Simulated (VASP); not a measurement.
# MgSi (P6_3/mmc) in VASP: single point with PBE

Aim: the single point of MgSi with PBE.

Everything below comes from runs of VASP 6.6.1. Logs are shortened: lines on timing, memory, paths and dates and some standing lists are left out, and cuts for length are marked.

## (1) The cell of the first run

Symmetry: P6_3/mmc, No. 194, hexagonal system. Conventional cell: a = 4.675 Å, b = 4.675 Å, c = 5.390 Å, α = 90.00°, β = 90.00°, γ = 120.00°. Within 3.6 Å of Mg (site symmetry -6m2) lie 5 Si at 2.70 Å. Within 3.6 Å of Si (site symmetry -6m2) lie 5 Mg at 2.70 Å.

## (2) Single point, PBE

INCAR reads:

```
SYSTEM = MgSi
ALGO = Normal ; EDIFF = 1E-6
ENCUT = 600 ; GGA = PE
GGA_COMPAT = .False. ; ISIF = 2
ISMEAR = 1 ; LASPH = .True.
LCHARG = .True. ; LELF = .True.
LREAL = .False. ; LVHAR = .True.
LWAVE = .False. ; NBANDS = 14
NELM = 120 ; PREC = Accurate
SIGMA = 0.1
```

KPOINTS reads:

```
k-points
0
Gamma
  6 6 5
  0 0 0
```

POSCAR reads:

```
MgSi
1.0
    4.6748678341      0.0000000000      0.0000000000
   -2.3374339171      4.0485543037      0.0000000000
    0.0000000000      0.0000000000      5.3902225322
Mg Si
2 2
Direct
    0.3333333333      0.6666666667     -0.0625092284
    0.6666666667      0.3333333333      0.4374907716
    0.3333333333      0.6666666667      0.4375092284
    0.6666666667      0.3333333333      0.9375092284
```

Potentials or basis: VASP PAW PBE potentials, release 64 (Mg, Si).

Launch:

```sh
cat potpaw_PBE.64/Mg/POTCAR potpaw_PBE.64/Si/POTCAR > POTCAR
mpirun -np 1 vasp_std > vasp.out
```

OUTCAR:

```text
SYSTEM = MgSi
   EDIFF = 1E-6
   ENCUT = 600
   GGA = PE
   ISIF = 2
   ISMEAR = 1
   LASPH = .True.
   LREAL = .False.
   NELM = 120
   PREC = Accurate

 ion  position               nearest neighbor table
   1  0.333  0.667  0.937-   3 2.70   3 2.70   4 2.70   4 2.70   4 2.70
   2  0.667  0.333  0.437-   4 2.70   4 2.70   3 2.70   3 2.70   3 2.70
   3  0.333  0.667  0.438-   1 2.70   1 2.70   2 2.70   2 2.70   2 2.70
   4  0.667  0.333  0.938-   2 2.70   2 2.70   1 2.70   1 2.70   1 2.70

  LATTYP: Found a hexagonal cell.
 ALAT       =     4.6748678341
 C/A-ratio  =     1.1530213738

  Lattice vectors:

 A1 = (   4.6748678341,   0.0000000000,   0.0000000000)
 A2 = (  -2.3374339171,   4.0485543037,   0.0000000000)
 A3 = (   0.0000000000,   0.0000000000,   5.3902225322)

Analysis of symmetry for initial positions (statically):
=====================================================================
 Subroutine PRICEL returns:
 Original cell was already a primitive cell.

 Routine SETGRP: Setting up the symmetry group for a
 hexagonal supercell.

 Subroutine GETGRP returns: Found 12 space group operations
 (whereof  6 operations were pure point group operations)
 out of a pool of 24 trial point group operations.

The static configuration has the point symmetry C_3v.
 The point group associated with its full space group is C_6v.

Analysis of symmetry for dynamics (positions and initial velocities):
=====================================================================
 Subroutine PRICEL returns:
 Original cell was already a primitive cell.

 Routine SETGRP: Setting up the symmetry group for a
 hexagonal supercell.

 Subroutine GETGRP returns: Found 12 space group operations
 (whereof  6 operations were pure point group operations)
 out of a pool of 24 trial point group operations.

The dynamic configuration has the point symmetry C_3v.
 The point group associated with its full space group is C_6v.

 Subroutine INISYM returns: Found 12 space group operations
 (whereof  6 operations are pure point group operations),
 and found     1 'primitive' translations

----------------------------------------------------------------------------------------

                                     Primitive cell

  volume of cell :     102.0178

  direct lattice vectors                    reciprocal lattice vectors
     4.674867834  0.000000000  0.000000000     0.213909791  0.123500875  0.000000000
    -2.337433917  4.048554304  0.000000000     0.000000000  0.247001750  0.000000000
     0.000000000  0.000000000  5.390222532     0.000000000  0.000000000  0.185521098

  length of vectors
     4.674867834  4.674867834  5.390222532     0.247001751  0.247001750  0.185521098

  position of ions in fractional coordinates (direct lattice)
     0.333333333  0.666666667  0.937490772
     0.666666667  0.333333333  0.437490772
     0.333333333  0.666666667  0.437509228
     0.666666667  0.333333333  0.937509228

  ion indices of the primitive-cell ions
   primitive index   ion index
                 1           1
                 2           2
                 3           3
                 4           4

----------------------------------------------------------------------------------------

 KPOINTS: k-points

Automatic generation of k-mesh.
 Grid dimensions read from file:
 generate k-points for:    6    6    5

 Generating k-lattice:

  Cartesian coordinates                     Fractional coordinates (reciprocal lattice)
     0.035651632  0.020583479  0.000000000     0.166666667  0.000000000  0.000000000
     0.000000000  0.041166958  0.000000000     0.000000000  0.166666667  0.000000000
     0.000000000  0.000000000  0.037104220     0.000000000  0.000000000  0.200000000

  Length of vectors
     0.041166958  0.041166958  0.037104220

  Shift w.r.t. Gamma in fractional coordinates (k-lattice)
     0.000000000  0.000000000  0.000000000

 Subroutine IBZKPT returns following result:
 ===========================================

 Found     21 irreducible k-points:

 Following reciprocal coordinates:
            Coordinates               Weight
  0.000000  0.000000  0.000000      1.000000
  0.166667 -0.000000  0.000000      6.000000
  0.333333  0.000000  0.000000      6.000000
  0.500000  0.000000  0.000000      3.000000
  0.166667  0.166667  0.000000      6.000000
  0.333333  0.166667  0.000000     12.000000
[... 13 lines left out ...]
  0.333333  0.166667  0.400000     24.000000
  0.333333  0.333333  0.400000      4.000000
   k-points           NKPTS =     21   k-points in BZ     NKDIM =     21   number of bands    NBANDS=     14
   number of dos      NEDOS =    301   number of ions     NIONS =      4
   total plane-waves  NPLWV =  76800
   dimension x,y,z NGX =    40 NGY =   40 NGZ =   48
   dimension x,y,z NGXF=    80 NGYF=   80 NGZF=   96
   ions per type =               2   2
   NGX,Y,Z   is equivalent  to a cutoff of  14.22, 14.22, 14.80 a.u.
   NGXF,Y,Z  is equivalent  to a cutoff of  28.45, 28.45, 29.61 a.u.
 SYSTEM =  MgSi
   PREC   = accura    normal or accurate (medium, high low for compatibility)
   ISTART =      0    job   : 0-new  1-cont  2-samecut
   ICHARG =      2    charge: 1-file 2-atom 10-const
   ISPIN  =      1    spin polarized calculation?
   LNONCOLLINEAR =      F non collinear calculations
   LSORBIT =      F    spin-orbit coupling
   LASPH  =      T    aspherical Exc in radial PAW
   ENCUT  =  600.0 eV  44.10 Ry    6.64 a.u.   9.34  9.34 10.77*2*pi/ulx,y,z
   NELM   =    120;   NELMIN=  2; NELMDL= -5     # of ELM steps
   EDIFF  = 0.1E-05   stopping-criterion for ELM
   LREAL  =      F    real-space projection
   EDIFFG = 0.1E-04   stopping-criterion for IOM
   NSW    =      0    number of steps for IOM
   IBRION =     -1    ionic relax: 0-MD 1-quasi-New 2-CG
   NFREE  =      0    steps in history (QN), initial steepest desc. (CG)
   ISIF   =      2    stress and relaxation
   ISYM   =      2    0-nonsym 1-usesym 2-fastsym
   POTIM  = 0.5000    time-step for ionic-motion
   TEBEG  =    0.0;   TEEND  =   0.0 temperature during run
   PSTRESS=    0.0 pullay stress
   NELECT =      12.0000    total number of electrons
   NUPDOWN=      -1.0000    fix difference up-down
   EMIN   =  10.00;   EMAX   =-10.00  energy-range for DOS
   EFERMI =   0.00;   METHOD = LEGACY
   ISMEAR =     1;   SIGMA  =   0.10  broadening in eV -4-tet -1-fermi 0-gaus
   EFERMI_NEDOS =   21; number of points for ismear=-14 and -15
   IALGO  =     38    algorithm
   IMIX   =      4    mixing-type and parameters
     AMIX     =   0.40;   BMIX     =  1.00
     AMIX_MAG =   1.60;   BMIX_MAG =  1.00
  volume/ion in A,a.u.               =      25.50       172.11
  Fermi-wavevector in a.u.,A,eV,Ry     =   0.802127  1.515801  8.754098  0.643408
  Thomas-Fermi vector in A             =   1.909746
   LORBIT       =      0    0 simple, 1 ext, 2 COOP (PROOUT), +10 PAW based schemes
   GGA     = PE    functional components
   LHFCALC =     F    Hartree Fock is set to
   AEXX    =    0.0000 exact exchange contribution
   IVDW    =     0    specifies the selected vdW correction
   LEPSILON=     F    determine dielectric tensor
   LRPA    =     F    only Hartree local field effects (RPA)
 non-spin polarized calculation
 Methfessel and Paxton  Order N= 1 SIGMA  =   0.10
  energy-cutoff  :      600.00
  volume of cell :      102.02
 maximum number of plane-waves:      3423
 NGX is ok and might be reduce to    40
   NGX = 19   NGY = 19   NGZ = 21

 number of electron      12.0000000 magnetization

 Free energy of the ion-electron system (eV)
  ---------------------------------------------------
  ext. energy  EPLUGINS =         0.00000000
  ---------------------------------------------------
  free energy    TOTEN  =       -11.77843805 eV

  energy without entropy =      -11.77907857  energy(sigma->0) =      -11.77865156

 E-fermi :   2.4995     XC(G=0):  -8.2196

 val. band max:        2.3683479347   @ k =   0.1667   0.1667   0.0000
 cond. band min:       2.5253186664   @ k =   0.1667  -0.0000   0.4000
 fundamental gap:      0.1569707316
 Fermi energy:         2.4994825992

 k-point     1 :       0.0000    0.0000    0.0000
  band No.  band energies     occupation
      1      -6.4054      2.00000
      2      -3.3744      2.00000
      3      -0.5642      2.00000
      4       1.5268      2.00000
      5       1.5268      2.00000
      6       3.4634     -0.00000
      7       3.4634     -0.00000
      8       3.7166     -0.00000
      9       4.2438     -0.00000
     10       6.7179      0.00000
     11       6.7478      0.00000
     12       6.7478      0.00000
     13       8.2933      0.00000
     14       8.2933      0.00000

 k-point     2 :       0.1667   -0.0000    0.0000
  band No.  band energies     occupation
      1      -6.2221      2.00000
      2      -3.4553      2.00000
      3      -0.3792      2.00000
      4       0.7562      2.00000
      5       1.2433      2.00000
      6       2.8073     -0.00012
      7       3.6387     -0.00000
      8       3.6692     -0.00000
      9       4.5873      0.00000
     10       6.2400      0.00000
     11       7.0777      0.00000
     12       7.6914      0.00000
     13       7.9183      0.00000
     14       8.4198      0.00000
[... 292 lines left out ...]
      1      -4.7947      2.00000
      2      -4.3994      2.00000
      3      -1.1779      2.00000
      4      -0.7671      2.00000
      5       0.7612      2.00000
      6       1.5933      2.00000
      7       3.3952     -0.00000
      8       4.0567     -0.00000
      9       6.3869      0.00000
     10       7.0488      0.00000
     11       7.9453      0.00000
     12       8.2848      0.00000
     13       9.1824      0.00000
     14       9.2996      0.00000

 k-point    21 :       0.3333    0.3333    0.4000
  band No.  band energies     occupation
      1      -4.4846      2.00000
      2      -4.4846      2.00000
      3      -1.0804      2.00000
      4      -1.0804      2.00000
      5       0.2628      2.00000
      6       1.1334      2.00000
      7       4.0591     -0.00000
      8       4.0591     -0.00000
      9       7.7344      0.00000
     10       7.9721      0.00000
     11       7.9721      0.00000
     12       8.3374      0.00000
     13       8.6020      0.00000
     14       8.6020      0.00000

------------------------ aborting loop because EDIFF is reached ----------------------------------------

  FORCE on cell =-STRESS in cart. coord.  units (eV):
  Direction    XX          YY          ZZ          XY          YZ          ZX
  --------------------------------------------------------------------------------------
  -------------------------------------------------------------------------------------
  Total        0.0176163      0.0176163     -0.1145388     -0.0000000     -0.0000000     -0.0000000
  in kB        0.2766618      0.2766618     -1.7988180     -0.0000000     -0.0000000     -0.0000000
  external PRESSURE =      -0.4151648 kB  Pullay stress =       0.0000000 kB

 VOLUME and BASIS-vectors are now :
 -----------------------------------------------------------------------------
  energy-cutoff  :      600.00
  volume of cell :      102.02
      direct lattice vectors                 reciprocal lattice vectors
     4.674867834  0.000000000  0.000000000     0.213909791  0.123500875  0.000000000
    -2.337433917  4.048554304  0.000000000     0.000000000  0.247001750  0.000000000
     0.000000000  0.000000000  5.390222532     0.000000000  0.000000000  0.185521098

 POSITION                                       TOTAL-FORCE (eV/Angst)
 -----------------------------------------------------------------------------------
     -0.00000      2.69904      5.05328         0.000000     -0.000000      0.000498
      2.33743      1.34952      2.35817        -0.000000     -0.000000      0.000498
     -0.00000      2.69904      2.35827        -0.000000      0.000000     -0.000498
      2.33743      1.34952      5.05338         0.000000     -0.000000     -0.000498
 -----------------------------------------------------------------------------------
    total drift:                               -0.000000      0.000000      0.000000

  FREE ENERGIE OF THE ION-ELECTRON SYSTEM (eV)
  ---------------------------------------------------
  free  energy   TOTEN  =       -11.7784380495 eV

  energy  without entropy=      -11.7790785672  energy(sigma->0) =      -11.77865156
```

Wall time 45 s (1 thread of Intel Xeon (Emerald Rapids), shared host); peak memory 0.26 GiB.

What came out:

```
Free energy            : -11.7784 eV
Pressure               : 0.0 GPa
Band gap on the k mesh : zero (bands 6 and 7 overlap by 2.23 eV)
```

Stress tensor (GPa, compression positive):
```
 0.03  0.00  0.00
 0.00  0.03  0.00
 0.00  0.00 -0.18
```

The gap in the log of VASP goes by the Fermi energy; the results here count the filled bands.